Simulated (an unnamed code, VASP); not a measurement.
# SiO2: VASP beside the unnamed code

POSCAR

```
SiO2
1.0
    0.0000000000      2.2163952292      2.2163952292
    2.2163952292      0.0000000000      2.2163952292
    2.2163952292      2.2163952292      0.0000000000
Si O
1 2
Direct
    0.0000000000      0.0000000000      0.0000000000
    0.2500000000      0.2500000000      0.2500000000
    0.7500000000      0.7500000000      0.7500000000
```

File INCAR.step1:

```
SYSTEM = SiO2
  ALGO = Normal
  EDIFF = 1E-4
  ENCUT = 520
  GGA = PE
  ISMEAR = 0
  LASPH = .True.
  LCHARG = .False.
  LREAL = .False.
  LWAVE = .True.
  NBANDS = 15
  NELM = 80
  PREC = Accurate
  SIGMA = 0.01
```

Contents of INCAR.step2:

```
SYSTEM = SiO2
  ALGO = Normal
  EDIFF = 1E-6
  ENCUT = 520
  ISIF = 2
  ISMEAR = 0
  ISTART = 1
  LASPH = .True.
  LCHARG = .False.
  LMIXTAU = .True.
  LREAL = .False.
  LWAVE = .False.
  METAGGA = R2SCAN
  NBANDS = 15
  NELM = 80
  PREC = Accurate
  SIGMA = 0.01
```

Contents of KPOINTS:

```
k-points
0
Gamma
  10 10 10
  0 0 0
```

Input for the unnamed code:

```yaml
crystal:
  lattice:
    - [0.0, 2.2163952292, 2.2163952292]
    - [2.2163952292, 0.0, 2.2163952292]
    - [2.2163952292, 2.2163952292, 0.0]
  atoms:
    - { symbol: Si, position: [0.0, 0.0, 0.0] }
    - { symbol: O, position: [0.25, 0.25, 0.25] }
    - { symbol: O, position: [0.75, 0.75, 0.75] }
kpoints:
  mp_grid: { grid: [10, 10, 10] }
  band_path:
    path:
      - [0.0, 0.0, 0.0]
      - [0.5, 0.0, 0.5]
      - [0.625, 0.25, 0.625]
      - [0.375, 0.375, 0.75]
      - [0.5, 0.5, 0.5]
      - [0.5, 0.25, 0.75]
    npoints: 1
hamiltonian:
  xc: r2scan
scf:
  occupations: { method: fixed }
  n_extra_bands: 4
output:
  forces: true
  stress: true
  eigenvalues: true
```

Change from the starting cell: hydrostatic strain -2.1%.

Alike in both runs: task single point; functional r2SCAN; k mesh 10 × 10 × 10; no spin polarisation.

|  | VASP | unnamed code |
| --- | --- | --- |
| version | VASP 6.6.1 | unnamed code |
| potentials or method | VASP PAW PBE potentials, release 64 (Si, O) | plane waves, PAW |
| plane-wave cutoff (eV) | 520 | 500 |
| occupations | gaussian, width 0.01 eV | fixed |
| valence electrons in the cell | 16 | 16 |

|  | VASP | unnamed code | unnamed code less VASP |
| --- | --- | --- | --- |
| gap on the k mesh at the Fermi level (eV) | 2.76 | 2.79 | +0.037 |
| pressure (GPa) | 23.1 | 22.5 | -0.61 |

VASP's potentials were made for PBE, not for r2SCAN.

Time and hardware:

- unnamed code: 1 s of wall time on 4 threads (processor not recorded), started by `dft run input.yaml --threads 4 --pin off --max-ram 3686MiB --backend cpu --events-out ev --progress --plain --runs-dir out`.

Each time is that of a single run on a shared host, so it is rough. A time includes anything else that the run computed. The unnamed code was a development build. These times show the scale of the cost.
